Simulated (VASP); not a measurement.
Crystal: BiSe4.

```
Bi Se
1.0
     5.27004    0.00000    0.00000
     0.00000    5.27004    0.00000
     0.00000    0.00000    5.27004
Bi Se
1 4
Cartesian
  2.6350 2.6350 2.6350
  0.0000 0.0000 0.0000
  2.6350 2.6350 0.0000
  2.6350 0.0000 2.6350
  0.0000 2.6350 2.6350
```

The cell was generated, and may not be a known phase.

```yaml
Program: VASP 6.6.1
Task: relaxation of cell and atoms
Functional: PBE
Potentials_or_basis: VASP PAW PBE potentials, release 64 (Bi_d, Se)
Cutoff: 500 eV
k_mesh: 3 × 3 × 3
Occupations: gaussian, width 0.2 eV
Spin: no spin polarisation
```

At the start: pressure 5.9 GPa; volume 29.27 Å³/atom.

How do energy, volume and symmetry change on relaxing?

Over 3 steps the energy falls by 68.7 meV/atom and the volume is 33.47 Å³/atom (+14.4 %); space group Pm-3m (No. 221, to 0.1 Å) before and after.

The path:
```
step  energy change (eV)  largest force (eV/Å)  pressure (GPa)  volume (Å³)
   1              0.0000                0.0000            5.89       146.37
   2             -0.3388                0.0000           -0.53       170.36
   3             -0.3435                0.0000            0.02       167.37
```

Final structure:
```yaml
crystal:
  lattice:
    - [5.51097, 0.00000, 0.00000]
    - [0.00000, 5.51097, 0.00000]
    - [0.00000, 0.00000, 5.51097]
  atoms:
    - { symbol: Bi, position: [0.50000, 0.50000, 0.50000] }
    - { symbol: Se, position: [0.00000, 0.00000, 0.00000] }
    - { symbol: Se, position: [0.50000, 0.50000, 0.00000] }
    - { symbol: Se, position: [0.50000, 0.00000, 0.50000] }
    - { symbol: Se, position: [0.00000, 0.50000, 0.50000] }
```

Caveat: the k points lie up to 0.38 Å⁻¹ apart in the final cell, too coarse for converged energies and pressures of a metal; an odd number of electrons without spin polarisation forces a metal; a magnetic or distorted state may lie lower.

Timing: the PBE cell relaxation behind this (5 atoms in its input) took 2.4 min of wall time on one MPI rank of Intel Xeon 8481C. Launch command: `mpirun -np 1 vasp_std > vasp.out`. The host was shared, so the time is rough.
